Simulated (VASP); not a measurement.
# H10SO4 in VASP: single point with r2SCAN

Aim: the single point of H10SO4 with r2SCAN.

All numbers are computed with VASP 6.6.1; they aren't measurements. Logs are shortened: lines on timing, memory, paths and dates and some standing lists are left out, and cuts for length are marked.

### 1 The cell of the first run

The cell holds an amorphous packing of atoms, 15 atoms: a = 5.828 Å, b = 5.828 Å, c = 5.828 Å, α = 90.00°, β = 90.00°, γ = 90.00°.

### 2 Single point, r2SCAN

Contents of POSCAR:

```
H10SO4
1.0
    5.8284770000      0.0000000000      0.0000000000
    0.0000000000      5.8284770000      0.0000000000
    0.0000000000      0.0000000000      5.8284770000
O H S
4 10 1
Direct
    0.8423329612      0.7125270731      0.2541980912
    0.2733268135      0.4614690415      0.1596432008
    0.7933214475      0.1299438613      0.9937886889
    0.1919447450      0.1966418683      0.7252167227
    0.8333485228      0.8542145130      0.1660149477
    0.9911224347      0.6469898818      0.2186562880
    0.4114665526      0.5505609655      0.1346860952
    0.2563518542      0.3748904824      0.0178107018
    0.7668836542      0.2789670582      1.0605369302
    0.9212741251      0.1529266245      0.8888172266
    0.1793099691      0.2579591650      0.5722309691
    0.2933089136      0.0638147302      0.7105390587
    0.6961814043      0.7873314479      0.5762517837
    0.4454023599      0.5929656027      0.5646368224
    0.5229367422      0.7409790847      0.7221473730
```

Contents of INCAR.step1:

```
ALGO     = Normal         # electronic algorithm
EDIFF    = 1E-4           # SCF threshold, eV
ENCUT    = 520            # plane-wave cutoff, eV
GGA      = PE             # functional
ISMEAR   = -1             # smearing method
LASPH    = T              # aspherical terms in the spheres
LCHARG   = F              # write CHGCAR
LREAL    = Auto         
LWAVE    = T              # write WAVECAR
NBANDS   = 33             # bands
NELM     = 100            # most SCF steps
PREC     = Accurate       # precision mode
SIGMA    = 0.02           # smearing width, eV
```

Contents of INCAR.step2:

```
ALGO     = Normal         # electronic algorithm
EDIFF    = 1E-6           # SCF threshold, eV
ENCUT    = 520            # plane-wave cutoff, eV
ISIF     = 2              # what is computed and relaxed
ISMEAR   = -1             # smearing method
ISTART   = 1            
LASPH    = T              # aspherical terms in the spheres
LCHARG   = F              # write CHGCAR
LMIXTAU  = T            
LREAL    = Auto         
LWAVE    = F              # write WAVECAR
METAGGA  = R2SCAN         # meta-GGA
NBANDS   = 33             # bands
NELM     = 100            # most SCF steps
PREC     = Accurate       # precision mode
SIGMA    = 0.02           # smearing width, eV
```

Contents of KPOINTS:

```
k-points
0
Gamma
  1 1 1
```

Potentials or basis: VASP PAW PBE potentials, release 64 (O, H, S).

On the command line:

```console
> cat potpaw_PBE.64/O/POTCAR potpaw_PBE.64/H/POTCAR potpaw_PBE.64/S/POTCAR > POTCAR
> cp INCAR.step1 INCAR
> mpirun -np 1 vasp_gam > vasp.out
> cp INCAR.step2 INCAR
> mpirun -np 1 vasp_gam > vasp.out
```

OUTCAR:

```text
EDIFF = 1E-6
   ENCUT = 520
   ISIF = 2
   ISMEAR = -1
   ISTART = 1
   LASPH = T
   LREAL = Auto
   METAGGA = R2SCAN
   NELM = 100
   PREC = Accurate

 ion  position               nearest neighbor table
   1  0.842  0.713  0.254-   6 0.97   5 0.97
   2  0.273  0.461  0.160-   7 0.97   8 0.97
   3  0.793  0.130  0.994-   9 0.96  10 0.97
   4  0.192  0.197  0.725-  11 0.96  12 0.98
   5  0.833  0.854  0.166-   1 0.97
   6  0.991  0.647  0.219-   1 0.97
   7  0.411  0.551  0.135-   2 0.97
   8  0.256  0.375  0.018-   2 0.97
   9  0.767  0.279  0.061-   3 0.96
  10  0.921  0.153  0.889-   3 0.97
  11  0.179  0.258  0.572-   4 0.96
  12  0.293  0.064  0.711-   4 0.98
  13  0.696  0.787  0.576-  15 1.35
  14  0.445  0.593  0.565-  15 1.34
  15  0.523  0.741  0.722-  14 1.34  13 1.35

  LATTYP: Found a simple cubic cell.
 ALAT       =     5.8284770000

  Lattice vectors:

 A1 = (   5.8284770000,   0.0000000000,   0.0000000000)
 A2 = (   0.0000000000,   5.8284770000,   0.0000000000)
 A3 = (   0.0000000000,   0.0000000000,   5.8284770000)

Analysis of symmetry for initial positions (statically):
=====================================================================
 Subroutine PRICEL returns:
 Original cell was already a primitive cell.

 Routine SETGRP: Setting up the symmetry group for a
 simple cubic supercell.

 Subroutine GETGRP returns: Found  1 space group operations
 (whereof  1 operations were pure point group operations)
 out of a pool of 48 trial point group operations.

The static configuration has the point symmetry C_1 .

Analysis of symmetry for dynamics (positions and initial velocities):
=====================================================================
 Subroutine PRICEL returns:
 Original cell was already a primitive cell.

 Routine SETGRP: Setting up the symmetry group for a
 simple cubic supercell.

 Subroutine GETGRP returns: Found  1 space group operations
 (whereof  1 operations were pure point group operations)
 out of a pool of 48 trial point group operations.

The dynamic configuration has the point symmetry C_1 .

 Subroutine INISYM returns: Found  1 space group operations
 (whereof  1 operations are pure point group operations),
 and found     1 'primitive' translations

----------------------------------------------------------------------------------------

                                     Primitive cell

  volume of cell :     198.0000

  direct lattice vectors                    reciprocal lattice vectors
     5.828477000  0.000000000  0.000000000     0.171571407  0.000000000  0.000000000
     0.000000000  5.828477000  0.000000000     0.000000000  0.171571407  0.000000000
     0.000000000  0.000000000  5.828477000     0.000000000  0.000000000  0.171571407

  length of vectors
     5.828477000  5.828477000  5.828477000     0.171571407  0.171571407  0.171571407

  position of ions in fractional coordinates (direct lattice)
     0.842332961  0.712527073  0.254198091
     0.273326813  0.461469042  0.159643201
     0.793321447  0.129943861  0.993788689
     0.191944745  0.196641868  0.725216723
     0.833348523  0.854214513  0.166014948
     0.991122435  0.646989882  0.218656288
     0.411466553  0.550560965  0.134686095
     0.256351854  0.374890482  0.017810702
     0.766883654  0.278967058  0.060536930
     0.921274125  0.152926624  0.888817227
     0.179309969  0.257959165  0.572230969
     0.293308914  0.063814730  0.710539059
     0.696181404  0.787331448  0.576251784
     0.445402360  0.592965603  0.564636822
     0.522936742  0.740979085  0.722147373

  ion indices of the primitive-cell ions
   primitive index   ion index
                 1           1
                 2           2
                 3           3
                 4           4
                 5           5
                 6           6
                 7           7
                 8           8
                 9           9
                10          10
                11          11
                12          12
                13          13
                14          14
                15          15

----------------------------------------------------------------------------------------

 KPOINTS: k-points

Automatic generation of k-mesh.
 Grid dimensions read from file:
 generate k-points for:    1    1    1

 Generating k-lattice:

  Cartesian coordinates                     Fractional coordinates (reciprocal lattice)
     0.171571407  0.000000000  0.000000000     1.000000000  0.000000000  0.000000000
     0.000000000  0.171571407  0.000000000     0.000000000  1.000000000  0.000000000
     0.000000000  0.000000000  0.171571407     0.000000000  0.000000000  1.000000000

  Length of vectors
     0.171571407  0.171571407  0.171571407

  Shift w.r.t. Gamma in fractional coordinates (k-lattice)
     0.000000000  0.000000000  0.000000000

 Subroutine IBZKPT returns following result:
 ===========================================

 Found      1 irreducible k-points:

 Following reciprocal coordinates:
            Coordinates               Weight
  0.000000  0.000000  0.000000      1.000000
   k-points           NKPTS =      1   k-points in BZ     NKDIM =      1   number of bands    NBANDS=     33
   number of dos      NEDOS =    301   number of ions     NIONS =     15
   total plane-waves  NPLWV = 110592
   dimension x,y,z NGX =    48 NGY =   48 NGZ =   48
   dimension x,y,z NGXF=    96 NGYF=   96 NGZF=   96
   ions per type =               4  10   1
   NGX,Y,Z   is equivalent  to a cutoff of  13.69, 13.69, 13.69 a.u.
   NGXF,Y,Z  is equivalent  to a cutoff of  27.38, 27.38, 27.38 a.u.
 SYSTEM =  unknown system
   PREC   = accura    normal or accurate (medium, high low for compatibility)
   ISTART =      1    job   : 0-new  1-cont  2-samecut
   ICHARG =      0    charge: 1-file 2-atom 10-const
   ISPIN  =      1    spin polarized calculation?
   LNONCOLLINEAR =      F non collinear calculations
   LSORBIT =      F    spin-orbit coupling
   LASPH  =      T    aspherical Exc in radial PAW
   ENCUT  =  520.0 eV  38.22 Ry    6.18 a.u.  10.84 10.84 10.84*2*pi/ulx,y,z
   NELM   =    100;   NELMIN=  2; NELMDL=  0     # of ELM steps
   EDIFF  = 0.1E-05   stopping-criterion for ELM
   LREAL  =      T    real-space projection
   EDIFFG = 0.1E-04   stopping-criterion for IOM
   NSW    =      0    number of steps for IOM
   IBRION =     -1    ionic relax: 0-MD 1-quasi-New 2-CG
   NFREE  =      0    steps in history (QN), initial steepest desc. (CG)
   ISIF   =      2    stress and relaxation
   ISYM   =      2    0-nonsym 1-usesym 2-fastsym
   POTIM  = 0.5000    time-step for ionic-motion
   TEBEG  =    0.0;   TEEND  =   0.0 temperature during run
   PSTRESS=    0.0 pullay stress
   NELECT =      40.0000    total number of electrons
   NUPDOWN=      -1.0000    fix difference up-down
   EMIN   =  10.00;   EMAX   =-10.00  energy-range for DOS
   EFERMI =   0.00;   METHOD = LEGACY
   ISMEAR =    -1;   SIGMA  =   0.02  broadening in eV -4-tet -1-fermi 0-gaus
   EFERMI_NEDOS =   21; number of points for ismear=-14 and -15
   IALGO  =     38    algorithm
   IMIX   =      4    mixing-type and parameters
     AMIX     =   0.40;   BMIX     =  1.00
     AMIX_MAG =   1.60;   BMIX_MAG =  1.00
  volume/ion in A,a.u.               =      13.20        89.08
  Fermi-wavevector in a.u.,A,eV,Ry     =   0.960594  1.815259 12.554644  0.922740
  Thomas-Fermi vector in A             =   2.089892
   LORBIT       =      0    0 simple, 1 ext, 2 COOP (PROOUT), +10 PAW based schemes
   METAGGA = R2SCAN    functional components
   LHFCALC =     F    Hartree Fock is set to
   AEXX    =    0.0000 exact exchange contribution
   IVDW    =     0    specifies the selected vdW correction
   LEPSILON=     F    determine dielectric tensor
   LRPA    =     F    only Hartree local field effects (RPA)
 non-spin polarized calculation
  energy-cutoff  :      520.00
  volume of cell :      198.00
 maximum number of plane-waves:      2689
 NGX is ok and might be reduce to    42
   NGX = 21   NGY = 21   NGZ = 21

 number of electron      40.0000005 magnetization

 Free energy of the ion-electron system (eV)
  ---------------------------------------------------
  ext. energy  EPLUGINS =         0.00000000
  ---------------------------------------------------
  free energy    TOTEN  =       -78.27476425 eV

  energy without entropy =      -78.27476425  energy(sigma->0) =      -78.27476425

 E-fermi :  -3.1021     XC(G=0):  -6.3799

 val. band max:       -3.5861990362   @ k =   0.0000   0.0000   0.0000
 cond. band min:       1.1003541247   @ k =   0.0000   0.0000   0.0000
 fundamental gap:      4.6865531609
 Fermi energy:        -3.1020524363

 k-point     1 :       0.0000    0.0000    0.0000
  band No.  band energies     occupation
      1     -24.2568      2.00000
      2     -23.8889      2.00000
      3     -23.6295      2.00000
      4     -23.1120      2.00000
      5     -16.2340      2.00000
      6     -11.0756      2.00000
[... 24 lines left out ...]
     31       7.9162      0.00000
     32       8.2999      0.00000
 [bands above 32 left out]

------------------------ aborting loop because EDIFF is reached ----------------------------------------

  FORCE on cell =-STRESS in cart. coord.  units (eV):
  Direction    XX          YY          ZZ          XY          YZ          ZX
  --------------------------------------------------------------------------------------
  -------------------------------------------------------------------------------------
  Total       -0.1450362     -0.4771777     -1.0673150      0.2674127     -0.2419054      0.0684353
  in kB       -1.1736042     -3.8612281     -8.6365033      2.1638506     -1.9574513      0.5537650
  external PRESSURE =      -4.5571119 kB  Pullay stress =       0.0000000 kB

 VOLUME and BASIS-vectors are now :
 -----------------------------------------------------------------------------
  energy-cutoff  :      520.00
  volume of cell :      198.00
      direct lattice vectors                 reciprocal lattice vectors
     5.828477000  0.000000000  0.000000000     0.171571407  0.000000000  0.000000000
     0.000000000  5.828477000  0.000000000     0.000000000  0.171571407  0.000000000
     0.000000000  0.000000000  5.828477000     0.000000000  0.000000000  0.171571407

 POSITION                                       TOTAL-FORCE (eV/Angst)
 -----------------------------------------------------------------------------------
      4.90952      4.15295      1.48159        -0.075844     -0.007465      0.057209
      1.59308      2.68966      0.93048        -0.019140      0.039930     -0.000104
      4.62386      0.75737      5.79227         0.001316     -0.113295     -0.002360
      1.11875      1.14612      4.22691        -0.069188      0.003306      0.147642
      4.85715      4.97877      0.96761        -0.066189      0.116231     -0.054414
      5.77673      3.77097      1.27443         0.135503     -0.098805      0.018248
      2.39822      3.20893      0.78501         0.029977      0.023659      0.042975
      1.49414      2.18504      0.10381        -0.018202     -0.051132     -0.056534
      4.46976      1.62595      0.35284        -0.080275      0.110412      0.078534
      5.36963      0.89133      5.18045         0.138877     -0.026337     -0.111744
      1.04510      1.50351      3.33524        -0.041037      0.100948     -0.144597
      1.70954      0.37194      4.14136         0.084546     -0.109100      0.039196
      4.05768      4.58894      3.35867         0.124843      0.123954      0.075303
      2.59602      3.45609      3.29097        -0.211380     -0.087926      0.097499
      3.04792      4.31878      4.20902         0.066193     -0.024381     -0.186854
 -----------------------------------------------------------------------------------
    total drift:                                0.004114      0.004371     -0.011016

  FREE ENERGIE OF THE ION-ELECTRON SYSTEM (eV)
  ---------------------------------------------------
  free  energy   TOTEN  =       -78.2747642466 eV

  energy  without entropy=      -78.2747642466  energy(sigma->0) =      -78.27476425
```

Wall time 41 s (1 thread of AMD EPYC 9R45 (Zen 5), shared host); peak memory 0.29 GiB.

Results:

```
Free energy            : -78.2748 eV
Pressure               : -0.5 GPa
Largest force          : 0.249 eV/Å
Band gap on the k mesh : 4.69 eV
```

Forces on the atoms (eV/Å):
```
O   -0.076 -0.007  0.057
O   -0.019  0.040  0.000
O    0.001 -0.113 -0.002
O   -0.069  0.003  0.148
H   -0.066  0.116 -0.054
H    0.136 -0.099  0.018
H    0.030  0.024  0.043
H   -0.018 -0.051 -0.057
H   -0.080  0.110  0.079
H    0.139 -0.026 -0.112
H   -0.041  0.101 -0.145
H    0.085 -0.109  0.039
H    0.125  0.124  0.075
H   -0.211 -0.088  0.097
S    0.066 -0.024 -0.187
```

Levels at points of the mesh, in eV from the valence-band top:
```
           k point  band 17  band 18  band 19  band 20  band 21  band 22  band 23  band 24
(0.00, 0.00, 0.00)    -1.43    -1.11    -0.82     0.00     4.69     6.65     7.88     8.25
```

Caveat: the k points lie up to 1.08 Å⁻¹ apart; the PAW data sets were made with another functional, which shifts forces and pressure a little.
